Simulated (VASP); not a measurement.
Ga15Sb16 (a cell with a defect), 31 atoms in the cell. The cell holds a defect, 31 atoms: a = 10.622 Å, b = 10.622 Å, c = 10.622 Å, α = 109.47°, β = 109.47°, γ = 109.47°. 

| Quantity | Value |
| --- | --- |
| Program | VASP 6.6.1 |
| Task | single point |
| Functional | PBE |
| Potentials or basis | VASP PAW PBE potentials, release 64 (Ga_d, Sb) |
| Cutoff | 400 eV |
| k mesh | 1 × 1 × 1 |
| Occupations | fermi-dirac, width 0.01 eV |
| Spin | collinear spin |
| Fixed moment | 1 μB |
| Dipole correction | no |
| Charge | -2 |
| Further INCAR settings | LREAL = Auto; ALGO = Normal; EDIFF = 1e-06; NBANDS = 162; NELECT = 277.0 |

Potentials or basis: VASP PAW PBE potentials, release 64 (Ga_d, Sb).

Command:

```sh
$ cat potpaw_PBE.64/Ga_d/POTCAR potpaw_PBE.64/Sb/POTCAR > POTCAR
$ mpirun -np 1 vasp_gam > vasp.out
```

Hardware: 1 thread of Oxide Virtual Turin-like Processor (shared host).

Q: Estimate the wall time of this run.

A: Wall time 11 min on 1 thread of Oxide Virtual Turin-like Processor, with other jobs on the host, peak memory 0.9 GiB. Counts: scf iterations 19, k points 1.
